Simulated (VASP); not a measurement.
# VN2 (C2/c) in VASP: single point with PBEsol

Aim: the single point of VN2 with PBEsol.

Everything below comes from runs of VASP 6.6.1. Logs are shortened: lines on timing, memory, paths and dates and some standing lists are left out, and cuts for length are marked.

## Step 1: The cell of the first run

Symmetry: C2/c, No. 15, monoclinic system. Conventional cell: a = 6.308 Å, b = 4.261 Å, c = 4.263 Å, α = 90.00°, β = 128.98°, γ = 90.00°. Within 2.7 Å of V (site symmetry 2) lie 8 N at 2.05 to 2.17 Å and 2 V at 2.46 Å. Within 1.8 Å of N (site symmetry 1) lie 1 N at 1.38 Å.

## Step 2: Single point, PBEsol (strain -0.0600 x Voigt [0, 0, 0, 0, 1, 0])

Input file INCAR:

```
ALGO = Normal ; EDIFF = 1E-6
ENCUT = 600 ; GGA = PS
GGA_COMPAT = F ; ISIF = 2
ISMEAR = 0 ; LASPH = T
LCHARG = F ; LREAL = F
LWAVE = F ; NBANDS = 32
NELM = 120 ; PREC = Accurate
SIGMA = 0.15
```

Input file KPOINTS:

```
k-points
0
Gamma
  16 16 16
```

Input file POSCAR:

```
VN2
1.0
   -2.2039810484      2.1303226045      2.5191911406
    2.0566641606     -2.1303226045      2.3913717844
    2.2039810484      2.1303226045     -2.5191911406
V N
2 4
Direct
    0.2500000000      0.2500000000      0.0000000000
    0.7500000000      0.7500000000      0.0000000000
    0.1142608421      0.6142608421      0.7285216842
    0.6142608421      0.8857391579      0.5000000000
    0.8857391579      0.3857391579      0.2714783158
    0.3857391579      0.1142608421      0.5000000000
```

Potentials or basis: VASP PAW PBE potentials, release 64 (V_sv, N).

Run with:

```
> cat potpaw_PBE.64/V_sv/POTCAR potpaw_PBE.64/N/POTCAR > POTCAR
> mpirun -np 1 vasp_std > vasp.out
```

OUTCAR:

```text
EDIFF = 1E-6
   ENCUT = 600
   GGA = PS
   ISIF = 2
   ISMEAR = 0
   LASPH = T
   LREAL = F
   NELM = 120
   PREC = Accurate

 ion  position               nearest neighbor table
   1  0.250  0.250  0.000-   3 2.05   4 2.05   4 2.09   3 2.09   5 2.13   6 2.13   6 2.17   5 2.17
                             2 2.46   2 2.46
   2  0.750  0.750  0.000-   5 2.05   6 2.05   6 2.09   5 2.09   3 2.13   4 2.13   4 2.17   3 2.17
                             1 2.46   1 2.46
   3  0.114  0.614  0.729-   5 1.38   1 2.05   1 2.09   2 2.13   2 2.17
   4  0.614  0.886  0.500-   6 1.38   1 2.05   1 2.09   2 2.13   2 2.17
   5  0.886  0.386  0.271-   3 1.38   2 2.05   2 2.09   1 2.13   1 2.17
   6  0.386  0.114  0.500-   4 1.38   2 2.05   2 2.09   1 2.13   1 2.17

  LATTYP: Found a base centered monoclinic cell.
 ALAT       =     6.3082569639
 B/A-ratio  =     0.6754076813
 C/A-ratio  =     0.6757115464
 COS(beta)  =    -0.6290264983

  Lattice vectors:

 A1 = (  -2.0566641606,  -2.1303226045,  -2.3913717844)
 A2 = (  -2.0566641606,   2.1303226045,  -2.3913717844)
 A3 = (   4.2606452090,   0.0000000000,  -0.1278193562)

Analysis of symmetry for initial positions (statically):
=====================================================================
 Subroutine PRICEL returns:
 Original cell was already a primitive cell.

 Routine SETGRP: Setting up the symmetry group for a
 base centered monoclinic supercell.

 Subroutine GETGRP returns: Found  4 space group operations
 (whereof  2 operations were pure point group operations)
 out of a pool of  4 trial point group operations.

The static configuration has the point symmetry S_2 .
 The point group associated with its full space group is C_2h.

Analysis of symmetry for dynamics (positions and initial velocities):
=====================================================================
 Subroutine PRICEL returns:
 Original cell was already a primitive cell.

 Routine SETGRP: Setting up the symmetry group for a
 base centered monoclinic supercell.

 Subroutine GETGRP returns: Found  4 space group operations
 (whereof  2 operations were pure point group operations)
 out of a pool of  4 trial point group operations.

The dynamic configuration has the point symmetry S_2 .
 The point group associated with its full space group is C_2h.

 Subroutine INISYM returns: Found  4 space group operations
 (whereof  2 operations are pure point group operations),
 and found     1 'primitive' translations

----------------------------------------------------------------------------------------

                                     Primitive cell

  volume of cell :      44.5309

  direct lattice vectors                    reciprocal lattice vectors
    -2.203981048  2.130322604  2.519191141     0.006114783  0.234706236  0.203826084
     2.056664161 -2.130322604  2.391371784     0.241032444  0.000000000  0.210873614
     2.203981048  2.130322604 -2.519191141     0.234917662  0.234706236  0.007047530

  length of vectors
     3.967635425  3.806153029  3.967635425     0.310917160  0.320256647  0.332149052

  position of ions in fractional coordinates (direct lattice)
     0.250000000  0.250000000  0.000000000
     0.750000000  0.750000000  0.000000000
     0.114260842  0.614260842  0.728521684
     0.614260842  0.885739158  0.500000000
     0.885739158  0.385739158  0.271478316
     0.385739158  0.114260842  0.500000000

  ion indices of the primitive-cell ions
   primitive index   ion index
                 1           1
                 2           2
                 3           3
                 4           4
                 5           5
                 6           6

----------------------------------------------------------------------------------------

 KPOINTS: k-points

Automatic generation of k-mesh.
 Grid dimensions read from file:
 generate k-points for:   16   16   16

 Generating k-lattice:

  Cartesian coordinates                     Fractional coordinates (reciprocal lattice)
     0.000382174  0.014669140  0.012739130     0.062500000  0.000000000 -0.000000000
     0.015064528  0.000000000  0.013179601     0.000000000  0.062500000  0.000000000
     0.014682354  0.014669140  0.000440471    -0.000000000  0.000000000  0.062500000

  Length of vectors
     0.019432322  0.020016040  0.020759316

  Shift w.r.t. Gamma in fractional coordinates (k-lattice)
     0.000000000  0.000000000  0.000000000

 Subroutine IBZKPT returns following result:
 ===========================================

 Found   1098 irreducible k-points:

 Following reciprocal coordinates:
            Coordinates               Weight
  0.000000  0.000000  0.000000      1.000000
  0.062500 -0.000000  0.000000      4.000000
  0.125000 -0.000000  0.000000      4.000000
  0.187500  0.000000  0.000000      4.000000
  0.250000 -0.000000  0.000000      4.000000
  0.312500  0.000000 -0.000000      4.000000
[... 16 lines left out ...]
 -0.187500  0.062500  0.000000      4.000000
 -0.125000  0.062500 -0.000000      4.000000
 [... further k-points ...]
   k-points           NKPTS =   1098   k-points in BZ     NKDIM =   1098   number of bands    NBANDS=     32
   number of dos      NEDOS =    301   number of ions     NIONS =      6
   total plane-waves  NPLWV =  30720
   dimension x,y,z NGX =    32 NGY =   30 NGZ =   32
   dimension x,y,z NGXF=    64 NGYF=   60 NGZF=   64
   ions per type =               2   4
   NGX,Y,Z   is equivalent  to a cutoff of  13.41, 13.10, 13.41 a.u.
   NGXF,Y,Z  is equivalent  to a cutoff of  26.82, 26.21, 26.82 a.u.
 SYSTEM =  unknown system
   PREC   = accura    normal or accurate (medium, high low for compatibility)
   ISTART =      0    job   : 0-new  1-cont  2-samecut
   ICHARG =      2    charge: 1-file 2-atom 10-const
   ISPIN  =      1    spin polarized calculation?
   LNONCOLLINEAR =      F non collinear calculations
   LSORBIT =      F    spin-orbit coupling
   LASPH  =      T    aspherical Exc in radial PAW
   ENCUT  =  600.0 eV  44.10 Ry    6.64 a.u.   7.92  7.60  7.92*2*pi/ulx,y,z
   NELM   =    120;   NELMIN=  2; NELMDL= -5     # of ELM steps
   EDIFF  = 0.1E-05   stopping-criterion for ELM
   LREAL  =      F    real-space projection
   EDIFFG = 0.1E-04   stopping-criterion for IOM
   NSW    =      0    number of steps for IOM
   IBRION =     -1    ionic relax: 0-MD 1-quasi-New 2-CG
   NFREE  =      0    steps in history (QN), initial steepest desc. (CG)
   ISIF   =      2    stress and relaxation
   ISYM   =      2    0-nonsym 1-usesym 2-fastsym
   POTIM  = 0.5000    time-step for ionic-motion
   TEBEG  =    0.0;   TEEND  =   0.0 temperature during run
   PSTRESS=    0.0 pullay stress
   NELECT =      46.0000    total number of electrons
   NUPDOWN=      -1.0000    fix difference up-down
   EMIN   =  10.00;   EMAX   =-10.00  energy-range for DOS
   EFERMI =   0.00;   METHOD = LEGACY
   ISMEAR =     0;   SIGMA  =   0.15  broadening in eV -4-tet -1-fermi 0-gaus
   EFERMI_NEDOS =   21; number of points for ismear=-14 and -15
   IALGO  =     38    algorithm
   IMIX   =      4    mixing-type and parameters
     AMIX     =   0.40;   BMIX     =  1.00
     AMIX_MAG =   1.60;   BMIX_MAG =  1.00
  volume/ion in A,a.u.               =       7.42        50.08
  Fermi-wavevector in a.u.,A,eV,Ry     =   1.654908  3.127322 37.262541  2.738720
  Thomas-Fermi vector in A             =   2.743095
   LORBIT       =      0    0 simple, 1 ext, 2 COOP (PROOUT), +10 PAW based schemes
   GGA     = PS    functional components
   LHFCALC =     F    Hartree Fock is set to
   AEXX    =    0.0000 exact exchange contribution
   IVDW    =     0    specifies the selected vdW correction
   LEPSILON=     F    determine dielectric tensor
   LRPA    =     F    only Hartree local field effects (RPA)
 non-spin polarized calculation
 Gauss-broadening in eV      SIGMA  =   0.15
  energy-cutoff  :      600.00
  volume of cell :       44.53
 maximum number of plane-waves:      1510
   NGX = 15   NGY = 15   NGZ = 15

 number of electron      46.0000007 magnetization

 Free energy of the ion-electron system (eV)
  ---------------------------------------------------
  ext. energy  EPLUGINS =         0.00000000
  ---------------------------------------------------
  free energy    TOTEN  =       -56.88895656 eV

  energy without entropy =      -56.86174659  energy(sigma->0) =      -56.87535157

 E-fermi :  11.9106     XC(G=0): -14.0814

 val. band max:       11.9089771056   @ k =  -0.2500  -0.3750   0.2500
 cond. band min:      11.9108173021   @ k =  -0.4375  -0.3750   0.3750
 fundamental gap:      0.0018401965
 Fermi energy:        11.9106493632

 k-point     1 :       0.0000    0.0000    0.0000
  band No.  band energies     occupation
      1     -53.4396      2.00000
      2     -53.2467      2.00000
      3     -27.7174      2.00000
      4     -27.4074      2.00000
      5     -27.4012      2.00000
      6     -27.4007      2.00000
[... 24 lines left out ...]
     31      14.5761      0.00000
     32      16.6480      0.00000

 k-point     2 :       0.0625   -0.0000    0.0000
  band No.  band energies     occupation
      1     -53.4377      2.00000
      2     -53.2485      2.00000
      3     -27.7089      2.00000
      4     -27.4078      2.00000
      5     -27.4018      2.00000
      6     -27.4011      2.00000
[... 24 lines left out ...]
     31      14.5949      0.00000
     32      16.5838      0.00000

 k-point     3 :       0.1250   -0.0000    0.0000
  band No.  band energies     occupation
      1     -53.4322      2.00000
      2     -53.2539      2.00000
      3     -27.6834      2.00000
      4     -27.4089      2.00000
      5     -27.4034      2.00000
      6     -27.4024      2.00000
[... 24 lines left out ...]
     31      14.6741      0.00000
     32      16.3967      0.00000

 k-point     4 :       0.1875    0.0000    0.0000
  band No.  band energies     occupation
      1     -53.4231      2.00000
      2     -53.2627      2.00000
      3     -27.6418      2.00000
      4     -27.4108      2.00000
      5     -27.4055      2.00000
      6     -27.4046      2.00000
[... 654 lines left out ...]
     31      14.9833      0.00000
     32      15.8252      0.00000

 k-point    23 :      -0.1875    0.0625    0.0000
  band No.  band energies     occupation
      1     -53.4303      2.00000
      2     -53.2556      2.00000
      3     -27.6876      2.00000
      4     -27.4233      2.00000
      5     -27.4099      2.00000
      6     -27.3981      2.00000
[... 24 lines left out ...]
     31      14.8490      0.00000
     32      16.1578      0.00000

 k-point    24 :      -0.1250    0.0625   -0.0000
  band No.  band energies     occupation
      1     -53.4364      2.00000
      2     -53.2497      2.00000
      3     -27.7118      2.00000
      4     -27.4150      2.00000
      5     -27.4075      2.00000
      6     -27.3961      2.00000
[... 24 lines left out ...]
     31      14.6956      0.00000
     32      16.4116      0.00000

 [... further k-points ...]
[... 5 lines left out ...]
  --------------------------------------------------------------------------------------
  -------------------------------------------------------------------------------------
  Total        0.7293797      0.2713004      0.7458922      0.0000000     -0.0000000      3.8073100
  in kB       26.2423821      9.7611272     26.8364860      0.0000000     -0.0000000    136.9833665
  external PRESSURE =      20.9466651 kB  Pullay stress =       0.0000000 kB

 VOLUME and BASIS-vectors are now :
 -----------------------------------------------------------------------------
  energy-cutoff  :      600.00
  volume of cell :       44.53
      direct lattice vectors                 reciprocal lattice vectors
    -2.203981048  2.130322604  2.519191141     0.006114783  0.234706236  0.203826084
     2.056664161 -2.130322604  2.391371784     0.241032444  0.000000000  0.210873614
     2.203981048  2.130322604 -2.519191141     0.234917662  0.234706236  0.007047530

 POSITION                                       TOTAL-FORCE (eV/Angst)
 -----------------------------------------------------------------------------------
     -0.03683      0.00000      1.22764        -0.000000     -0.413660      0.000000
     -0.11049      0.00000      3.68292        -0.000000      0.413660     -0.000000
      2.61715      0.48682     -0.07851        -0.031288      0.094472      0.156555
      1.56984      0.48682      2.40598         0.031288      0.094472     -0.156555
     -0.56048      1.64350      2.46989         0.031288     -0.094472     -0.156555
      0.48682      1.64350     -0.01460        -0.031288     -0.094472      0.156555
 -----------------------------------------------------------------------------------
    total drift:                               -0.000000      0.000000     -0.000000

  FREE ENERGIE OF THE ION-ELECTRON SYSTEM (eV)
  ---------------------------------------------------
  free  energy   TOTEN  =       -56.8889565593 eV

  energy  without entropy=      -56.8617465903  energy(sigma->0) =      -56.87535157
```

Wall time 40 min (1 thread of Intel Xeon 8259CL, shared host); peak memory 1.4 GiB.

What came out:

* Free energy: -56.8890 eV
* Pressure: 2.1 GPa
* Largest force: 0.414 eV/Å
* Band gap on the k mesh: zero (bands 23 and 24 overlap by 0.54 eV)

Forces on the atoms (eV/Å):
```
V    0.000 -0.414  0.000
V    0.000  0.414  0.000
N   -0.031  0.094  0.157
N    0.031  0.094 -0.157
N    0.031 -0.094 -0.157
N   -0.031 -0.094  0.157
```

Caveat: the cell differs from its parent crystal (strain -0.0600 x Voigt [0, 0, 0, 0, 1, 0]); the PAW data sets were made with another functional, which shifts forces and pressure a little; the run has no spin polarisation.
